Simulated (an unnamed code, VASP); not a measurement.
**TaN: VASP beside the unnamed code**

```xyz
2
Lattice="2.9068 0.0000 0.0000 -1.4534 2.5174 0.0000 0.0000 0.0000 2.8508" Properties=species:S:1:pos:R:3 pbc="T T T"
Ta    0.0000    0.0000    1.4254
N     1.4534    0.8391    0.0000
```

Alike in both runs: functional LDA; k mesh 24 × 24 × 20; occupations fermi-dirac, width 0.15 eV; no spin polarisation.

The unnamed code relaxed the structure, and its values are those at the end. VASP's run is a single point on that final structure, the one shown.

|  | VASP | unnamed code |
| --- | --- | --- |
| version | VASP 6.6.1 | unnamed code |
| potentials or method | VASP PAW LDA potentials, release 64 (Ta_sv_GW, N) | scalar-relativistic, plane waves, PAW |
| plane-wave cutoff (eV) | 700 | 420 |
| valence electrons in the cell | 18 | 18 |

The unnamed code gave:

- gap on the k mesh at the Fermi level (eV): none
- pressure (GPa): 0.0

Question: Estimate VASP's values.

Answer: gap on the k mesh at the Fermi level (eV): none; pressure (GPa): 1.2.

The unnamed code warns that its potentials were made for another functional, while VASP's fit it. LDA's correlation is that of Perdew and Zunger in VASP and of Perdew and Wang (1992) in the unnamed code. A gap of «none» marks a metal or a gap that the smearing closes.

Spin-orbit coupling is off throughout.

How long it took:

- unnamed code: 20 s of wall time on 4 threads of an Intel Xeon Platinum 8259CL (Skylake/Cascade Lake), started by `dft run input.yaml --threads 4 --pin off --max-ram 10240MiB --backend cpu --events-out ev --progress --plain --runs-dir out`.

Each run was timed once on a shared host, so it is rough. The unnamed code's time covers its whole relaxation, of 4 steps. The unnamed code was a development build.
